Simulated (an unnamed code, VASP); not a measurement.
**SiO2: VASP beside the unnamed code**

```
Si O
1.0
    -4.26535    4.26535    4.26535
     4.26535   -4.26535    4.26535
     4.26535    4.26535   -4.26535
Si O
8 16
Direct
  0.50000 0.00000 0.78463
  0.28463 0.28463 0.28463
  0.50000 0.00000 0.21537
  0.71537 0.71537 0.71537
  0.78463 0.50000 0.00000
  0.00000 0.21537 0.50000
  0.21537 0.50000 0.00000
  0.00000 0.78463 0.50000
  0.67458 0.92458 0.75000
  0.75000 0.67458 0.92458
  0.82542 0.57542 0.25000
  0.75000 0.17458 0.42458
  0.07542 0.25000 0.32542
  0.50000 0.00000 0.00000
  0.25000 0.82542 0.57542
  0.42458 0.75000 0.17458
  0.32542 0.07542 0.25000
  0.17458 0.42458 0.75000
  0.92458 0.75000 0.67458
  0.50000 0.50000 0.50000
  0.25000 0.32542 0.07542
  0.00000 0.50000 0.00000
  0.00000 0.00000 0.50000
  0.57542 0.25000 0.82542
```

Alike in both runs: functional r2SCAN; k mesh 4 × 4 × 4; occupations gaussian, width 0.02 eV; no spin polarisation.

The unnamed code relaxed the structure, and its values are those at the end. VASP's run is a single point on that final structure, the one shown.

|  | VASP | unnamed code |
| --- | --- | --- |
| version | VASP 6.6.1 | unnamed code |
| potentials or method | VASP PAW PBE potentials, release 64 (Si, O) | scalar-relativistic, plane waves, PAW |
| plane-wave cutoff (eV) | 520 | 500 |
| valence electrons in the cell | 128 | 128 |

```tsv
	VASP	unnamed code	unnamed code less VASP
gap on the k mesh at the Fermi level (eV)	6.44	6.44	-0.002
least direct gap on the mesh (eV)	6.52	6.51	-0.003
pressure (GPa)	-1.3	-1.5	-0.17
rms of the force components (eV/Å)	0.005	0.001	-0.0034
```

VASP's potentials were made for PBE, not for r2SCAN. The unnamed code's warnings: stress scf threshold loose.

How long it took:

|  | VASP | unnamed code |
| --- | --- | --- |
| wall time | not given | 42 s |
| run on | 1 core | 4 threads |
| processor | Intel Xeon 8259CL | Intel Xeon Platinum 8488C (Sapphire Rapids) |
| launch command | `mpirun -np 1 vasp_std > vasp.out` | `dft run input.yaml --threads 4 --pin off --max-ram 10240MiB --backend cpu --events-out ev --progress --plain --runs-dir out` |

Each time is that of a single run on a host shared with other jobs, which can slow it. The unnamed code's time covers its whole relaxation, of 4 steps. The unnamed code was a development build. These times show the scale of the cost.
